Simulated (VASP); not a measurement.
# SnO (P4/nmm) in VASP: further runs

Runs on SnO. Level: PBEsol. Tasks: relaxation of cell and atoms.

Everything below comes from runs of VASP 6.6.1. Logs are shortened: lines on timing, memory, paths and dates and some standing lists are left out, and cuts for length are marked.

## (1) The cell of the first run

Symmetry: P4/nmm, No. 129, tetragonal system. The conventional cell has a = 3.814 Å, b = 3.814 Å, c = 4.887 Å, α = 90.00°, β = 90.00°, γ = 90.00°. Sn (site symmetry 4mm) has 4 O at 2.23 Å within 2.9 Å. O (site symmetry -4m2) has 4 Sn at 2.23 Å and 4 O at 2.70 Å within 2.9 Å.

## (2) Relaxation of cell and atoms, PBEsol, target pressure 20 GPa, at which the enthalpy is minimised

INCAR

```
ALGO = Normal
EDIFF = 1E-7
EDIFFG = -0.02
ENCUT = 600
GGA = PS
IBRION = 2
ISIF = 3
ISMEAR = -1
LASPH = T
LCHARG = F
LREAL = F
LWAVE = F
NELM = 60
NSW = 80
PREC = Accurate
PSTRESS = 200.0
SIGMA = 0.05
```

KPOINTS

```
k-points
0
Gamma
  7 7 6
```

POSCAR

```
SnO
1.0
    3.8136952200      0.0000000000      0.0000000000
    0.0000000000      3.8136952200      0.0000000000
    0.0000000000      0.0000000000      4.8869133000
Sn O
2 2
Direct
    0.5000000000      0.0000000000      0.7646261400
    0.0000000000      0.5000000000      0.2353738600
    0.0000000000      0.0000000000      0.0000000000
    0.5000000000      0.5000000000      0.0000000000
```

Potentials or basis: VASP PAW PBE potentials, release 64 (Sn_d, O).

The run is started by

```console
$ cat potpaw_PBE.64/Sn_d/POTCAR potpaw_PBE.64/O/POTCAR > POTCAR
$ mpirun -np 1 vasp_std > vasp.out
```

OUTCAR:

```text
EDIFF = 1E-7
   EDIFFG = -0.02
   ENCUT = 600
   GGA = PS
   IBRION = 2
   ISIF = 3
   ISMEAR = -1
   LASPH = T
   LREAL = F
   NELM = 60
   NSW = 80
   PREC = Accurate
   PSTRESS = 200.0

 ion  position               nearest neighbor table
   1  0.500  0.000  0.765-   3 2.23   4 2.23   4 2.23   3 2.23   2 3.54   2 3.54   2 3.54   2 3.54
                             2 3.74   2 3.74   2 3.74   2 3.74
   2  0.000  0.500  0.235-   3 2.23   4 2.23   3 2.23   4 2.23   1 3.54   1 3.54   1 3.54   1 3.54
                             1 3.74   1 3.74   1 3.74   1 3.74
   3  0.000  0.000  0.000-   1 2.23   2 2.23   2 2.23   1 2.23
   4  0.500  0.500  0.000-   1 2.23   2 2.23   1 2.23   2 2.23

  LATTYP: Found a simple tetragonal cell.
 ALAT       =     3.8136952200
 C/A-ratio  =     1.2814116016

  Lattice vectors:

 A1 = (   3.8136952200,   0.0000000000,   0.0000000000)
 A2 = (   0.0000000000,   3.8136952200,   0.0000000000)
 A3 = (   0.0000000000,   0.0000000000,   4.8869133000)

Analysis of symmetry for initial positions (statically):
=====================================================================
 Subroutine PRICEL returns:
 Original cell was already a primitive cell.

 Routine SETGRP: Setting up the symmetry group for a
 simple tetragonal supercell.

 Subroutine GETGRP returns: Found 16 space group operations
 (whereof  8 operations were pure point group operations)
 out of a pool of 16 trial point group operations.

The static configuration has the point symmetry D_2d.
 The point group associated with its full space group is D_4h.

Analysis of symmetry for dynamics (positions and initial velocities):
=====================================================================
 Subroutine PRICEL returns:
 Original cell was already a primitive cell.

 Routine SETGRP: Setting up the symmetry group for a
 simple tetragonal supercell.

 Subroutine GETGRP returns: Found 16 space group operations
 (whereof  8 operations were pure point group operations)
 out of a pool of 16 trial point group operations.

The dynamic configuration has the point symmetry D_2d.
 The point group associated with its full space group is D_4h.

 Subroutine INISYM returns: Found 16 space group operations
 (whereof  8 operations are pure point group operations),
 and found     1 'primitive' translations

----------------------------------------------------------------------------------------

                                     Primitive cell

  volume of cell :      71.0766

  direct lattice vectors                    reciprocal lattice vectors
     3.813695220  0.000000000  0.000000000     0.262212878  0.000000000  0.000000000
     0.000000000  3.813695220  0.000000000     0.000000000  0.262212878  0.000000000
     0.000000000  0.000000000  4.886913300     0.000000000  0.000000000  0.204628144

  length of vectors
     3.813695220  3.813695220  4.886913300     0.262212878  0.262212878  0.204628144
[... 106 lines left out ...]
  volume/ion in A,a.u.               =      17.77       119.91
  Fermi-wavevector in a.u.,A,eV,Ry     =   1.351614  2.554180 24.855939  1.826860
  Thomas-Fermi vector in A             =   2.479021
   LORBIT       =      0    0 simple, 1 ext, 2 COOP (PROOUT), +10 PAW based schemes
   GGA     = PS    functional components
   LHFCALC =     F    Hartree Fock is set to
   AEXX    =    0.0000 exact exchange contribution
   IVDW    =     0    specifies the selected vdW correction
   LEPSILON=     F    determine dielectric tensor
   LRPA    =     F    only Hartree local field effects (RPA)
 conjugate gradient relaxation of ions
 non-spin polarized calculation
  energy-cutoff  :      600.00
  volume of cell :       71.08
 maximum number of plane-waves:      2399
   NGX = 15   NGY = 15   NGZ = 19

--------------------------------------- Ionic step        1  -------------------------------------------

 number of electron      40.0000019 magnetization

 Free energy of the ion-electron system (eV)
  ---------------------------------------------------
  ext. energy  EPLUGINS =         0.00000000
  ---------------------------------------------------
  free energy    TOTEN  =       -24.21189508 eV

  energy without entropy =      -24.21152335  energy(sigma->0) =      -24.21170922

------------------------ aborting loop because EDIFF is reached ----------------------------------------

  FORCE on cell =-STRESS in cart. coord.  units (eV):
  Direction    XX          YY          ZZ          XY          YZ          ZX
  --------------------------------------------------------------------------------------
  -------------------------------------------------------------------------------------
  Total       -0.1374116     -0.1374116     -0.1909849      0.0000000     -0.0000000      0.0000000
  in kB       -3.0974709     -3.0974709     -4.3050973      0.0000000     -0.0000000      0.0000000
  external PRESSURE =    -203.5000130 kB  Pullay stress =     200.0000000 kB
[... 67 lines left out ...]
--------------------------------------- Ionic step        3  -------------------------------------------

 number of electron      39.9999999 magnetization

 E-fermi :   9.2996     XC(G=0): -11.1972

 val. band max:        9.2550756981   @ k =   0.1429   0.1429   0.0000
 cond. band min:       9.3087819525   @ k =   0.1429   0.0000   0.0000
 fundamental gap:      0.0537062544
 Fermi energy:         9.2996485215

 k-point     1 :       0.0000    0.0000    0.0000
  band No.  band energies     occupation
      1     -13.6727      2.00000
      2     -13.0560      2.00000
      3     -12.8268      2.00000
      4     -12.8268      2.00000
      5     -12.8080      2.00000
      6     -12.7292      2.00000
[... 674 lines left out ...]
  energy  without entropy=      -23.7007749945  energy(sigma->0) =      -23.70212604

  enthalpy is  TOTEN    =       -16.0914949844 eV   P V=        7.6119820988

[... ionic steps 4 to 10 ...]

--------------------------------------- Ionic step       11  -------------------------------------------

 number of electron      40.0000009 magnetization

------------------------ aborting loop because EDIFF is reached ----------------------------------------
[... 75 lines left out ...]
--------------------------------------- Ionic step       13  -------------------------------------------

 number of electron      40.0000007 magnetization

 Free energy of the ion-electron system (eV)
  ---------------------------------------------------
  ext. energy  EPLUGINS =         0.00000000
  ---------------------------------------------------
  free energy    TOTEN  =       -23.55502257 eV

  energy without entropy =      -23.54973399  energy(sigma->0) =      -23.55237828

 E-fermi :  10.6186     XC(G=0): -12.0046

 val. band max:       10.5149748640   @ k =   0.4286   0.4286   0.0000
 cond. band min:      10.6667617165   @ k =   0.0000   0.0000   0.3333
 fundamental gap:      0.1517868525
 Fermi energy:        10.6186193154

 k-point     1 :       0.0000    0.0000    0.0000
  band No.  band energies     occupation
      1     -11.9797      2.00000
      2     -11.3685      2.00000
      3     -11.3685      2.00000
      4     -11.3041      2.00000
      5     -11.2767      2.00000
      6     -11.2579      2.00000
[... 674 lines left out ...]
  energy  without entropy=      -23.5497339925  energy(sigma->0) =      -23.55237828

  enthalpy is  TOTEN    =       -16.8343807328 eV   P V=        6.7206418401

 reached required accuracy - stopping structural energy minimisation
```

Run time: 5.6 min. Hardware: 1 thread of Intel Xeon 6975P-C (Granite Rapids), shared host; peak memory 0.23 GiB.

What came out:

| Quantity | Value |
| --- | --- |
| Free energy | -23.5550 eV |
| Relaxed volume | 13.46 Å³/atom |
| Relaxed cell | a = 3.611 Å, b = 3.611 Å, c = 4.128 Å, α = 90.00°, β = 90.00°, γ = 90.00° |
| Space group after relaxing (to 0.1 Å) | P4/nmm (No. 129) |
| Energy change on relaxing (the run minimises the enthalpy) | +164.2 meV/atom |
| Ionic steps | 13 |
| Pressure after relaxing | 20.1 GPa |
| Largest force after relaxing | 0.013 eV/Å |
| Band gap on the k mesh | zero (bands 20 and 21 overlap by 1.41 eV) |

Forces in eV/Å, atoms in the order of the input:
```
Sn   0.000  0.000 -0.013
Sn   0.000  0.000  0.013
O    0.000  0.000  0.000
O    0.000  0.000  0.000
```

Step by step:
| step | energy change (eV) | largest force (eV/Å) | pressure (GPa) | volume (Å³) |
| --- | --- | --- | --- | --- |
| 1 | 0.0000 | 0.1577 | -0.35 | 71.08 |
| 2 | 3.1004 | 7.7629 | 67.01 | 50.30 |
| 3 | 0.5084 | 2.7687 | 19.24 | 60.98 |
| 4 | 0.5070 | 1.2333 | 19.46 | 56.66 |
| 5 | 0.8160 | 0.3909 | 22.36 | 53.29 |
| 6 | 0.7213 | 0.0248 | 21.60 | 53.99 |
| 7 | 0.5715 | 0.1565 | 18.00 | 54.65 |
| 8 | 0.5426 | 0.2022 | 17.01 | 54.85 |
| 9 | 0.7799 | 0.5690 | 24.15 | 53.01 |
| 10 | 0.6314 | 0.1309 | 19.96 | 54.05 |
| 11 | 0.6334 | 0.1380 | 20.02 | 54.04 |
| 12 | 0.6507 | 0.0444 | 20.06 | 53.89 |
| 13 | 0.6569 | 0.0128 | 20.06 | 53.84 |

Final structure:
```yaml
crystal:
  lattice:
    - [3.61141, 0.00000, 0.00000]
    - [0.00000, 3.61141, 0.00000]
    - [0.00000, 0.00000, 4.12798]
  atoms:
    - { symbol: Sn, position: [0.50000, 0.00000, 0.71657] }
    - { symbol: Sn, position: [0.00000, 0.50000, 0.28343] }
    - { symbol: O, position: [0.00000, 0.00000, 0.00000] }
    - { symbol: O, position: [0.50000, 0.50000, 0.00000] }
```

Caveat: the cell is relaxed towards a set pressure, so the run minimises the enthalpy, not the energy; the volume moved by over 15 % at a fixed basis, so the end points are rough; the PAW data sets were made with another functional, which shifts forces and pressure a little; spin-orbit coupling is left out, which moves the levels of the heavy elements.

## (3) Relaxation of cell and atoms, PBEsol, target pressure 30 GPa, at which the enthalpy is minimised

INCAR

```
ALGO = Normal ; EDIFF = 1E-6
EDIFFG = -0.02 ; ENCUT = 600
GGA = PS ; IBRION = 2
ISIF = 3 ; ISMEAR = -1
LASPH = True ; LCHARG = False
LREAL = False ; LWAVE = False
NELM = 80 ; NSW = 80
PREC = Accurate ; PSTRESS = 300.0
SIGMA = 0.05
```

KPOINTS is that of step 2.

POSCAR is that of step 2.

Potentials or basis: VASP PAW PBE potentials, release 64 (Sn_d, O).

The run is started by

```console
$ cat potpaw_PBE.64/Sn_d/POTCAR potpaw_PBE.64/O/POTCAR > POTCAR
$ mpirun -np 1 vasp_std > vasp.out
```

Run time: 5 min. Hardware: 1 thread of Intel Xeon 6975P-C (Granite Rapids), shared host; peak memory 0.24 GiB.

The run converged. Its results:

| Property | Result |
| --- | --- |
| Free energy | -23.1001 eV |
| Relaxed volume | 12.72 Å³/atom |
| Relaxed cell | a = 3.559 Å, b = 3.559 Å, c = 4.017 Å, α = 90.00°, β = 90.00°, γ = 90.00° |
| Space group after relaxing (to 0.1 Å) | P4/nmm (No. 129) |
| Energy change on relaxing (the run minimises the enthalpy) | +278.0 meV/atom |
| Ionic steps | 13 |
| Pressure after relaxing | 29.9 GPa |
| Band gap on the k mesh | zero (bands 20 and 21 overlap by 1.75 eV) |

Forces in eV/Å, atoms in the order of the input:
```
Sn   0.000  0.000 -0.002
Sn   0.000  0.000  0.002
O    0.000  0.000  0.000
O    0.000  0.000  0.000
```

Stress tensor (GPa, compression positive):
```
29.88  0.00  0.00
 0.00 29.88  0.00
 0.00  0.00 30.03
```

The path:
| step | energy change (eV) | largest force (eV/Å) | pressure (GPa) | volume (Å³) |
| --- | --- | --- | --- | --- |
| 1 | 0.0000 | 0.1573 | -0.36 | 71.08 |
| 2 | 8.7520 | 14.9764 | 157.44 | 41.76 |
| 3 | 0.8436 | 3.6445 | 26.61 | 58.67 |
| 4 | 0.9719 | 3.9478 | 29.17 | 57.92 |
| 5 | 1.0360 | 1.2777 | 31.22 | 52.35 |
| 6 | 1.3296 | 0.0204 | 34.19 | 50.34 |
| 7 | 1.2941 | 0.1127 | 33.83 | 50.52 |
| 8 | 0.8785 | 0.3998 | 23.94 | 52.35 |
| 9 | 0.9315 | 0.3236 | 25.43 | 52.06 |
| 10 | 1.1720 | 0.5487 | 32.39 | 50.63 |
| 11 | 1.0727 | 0.2751 | 29.91 | 51.11 |
| 12 | 1.1044 | 0.0500 | 29.89 | 50.92 |
| 13 | 1.1118 | 0.0023 | 29.93 | 50.88 |

Final structure:
```yaml
crystal:
  lattice:
    - [3.55923, 0.00000, 0.00000]
    - [0.00000, 3.55923, 0.00000]
    - [0.00000, 0.00000, 4.01650]
  atoms:
    - { symbol: Sn, position: [0.50000, 0.00000, 0.70901] }
    - { symbol: Sn, position: [0.00000, 0.50000, 0.29099] }
    - { symbol: O, position: [0.00000, 0.00000, 0.00000] }
    - { symbol: O, position: [0.50000, 0.50000, 0.00000] }
```

Levels at points of the mesh, in eV from the Fermi level:
| k point | band 18 | band 19 | band 20 | band 21 | band 22 | band 23 |
| --- | --- | --- | --- | --- | --- | --- |
| (0.00, 0.00, 0.00) | -3.62 | -3.62 | 0.39 | 3.86 | 3.86 | 4.04 |
| (0.00, 0.00, 0.50) | -3.63 | -2.62 | -0.51 | 1.33 | 1.33 | 2.12 |

Caveat: the cell is relaxed towards a set pressure, so the run minimises the enthalpy, not the energy; the volume moved by over 15 % at a fixed basis, so the end points are rough; the PAW data sets were made with another functional, which shifts forces and pressure a little; spin-orbit coupling is left out, which moves the levels of the heavy elements.

The gap in the log of VASP goes by the Fermi energy; the results here count the filled bands.